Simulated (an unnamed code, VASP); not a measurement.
Two plane-wave programs on Zr7B

```
CELL_PARAMETERS angstrom
4.32878 2.49922 2.68415
-4.32878 2.49922 2.68415
0.00000 -4.99844 2.68415
ATOMIC_POSITIONS crystal
Zr 0.77833 0.64332 0.07668
Zr 0.07668 0.77833 0.64332
Zr 0.35668 0.92332 0.22167
Zr 0.92332 0.22167 0.35668
Zr 0.22167 0.35668 0.92332
Zr 0.64332 0.07668 0.77833
Zr 0.50000 0.50000 0.50000
B 0.00000 0.00000 0.00000
```

Alike in both runs: task single point; functional PBE; k mesh 6 × 6 × 6; occupations gaussian, width 0.2 eV; no spin polarisation.

|  | VASP | unnamed code |
| --- | --- | --- |
| version | VASP 6.6.1 | unnamed code |
| potentials or method | VASP PAW PBE potentials, release 64 (Zr_sv, B) | scalar-relativistic, plane waves, PAW |
| plane-wave cutoff (eV) | 500 | 420 |
| valence electrons in the cell | 87 | 87 |

The unnamed code gave:

* gap on the k mesh at the Fermi level (eV): none
* pressure (GPa): 0.1
* rms of the force components (eV/Å): 0.008

Q: What did VASP give for the same quantities?

A: gap on the k mesh at the Fermi level (eV): none; pressure (GPa): 0.2; rms of the force components (eV/Å): 0.009.

Atom by atom the forces differ by 0.003 eV/Å (rms over components). A gap of «none» marks a metal or a gap that the smearing closes. The functional is the same, so the differences come from potentials, cutoffs and numerics.

Cost of the runs:

|  | VASP | unnamed code |
| --- | --- | --- |
| wall time | not given | 25 s |
| run on | 1 core | 1 thread |
| processor | virtual AMD Turin | Intel Xeon at 2.7 GHz |
| launch command | `mpirun -np 1 vasp_std > vasp.out` | `dft run input.yaml --threads 1 --pin off --max-ram 2560MiB --backend cpu --events-out ev --progress --plain --runs-dir out` |

Each time is that of a single run on a host shared with other jobs, which can slow it. A time includes anything else that the run computed. The unnamed code was a development build. These times show the scale of the cost.
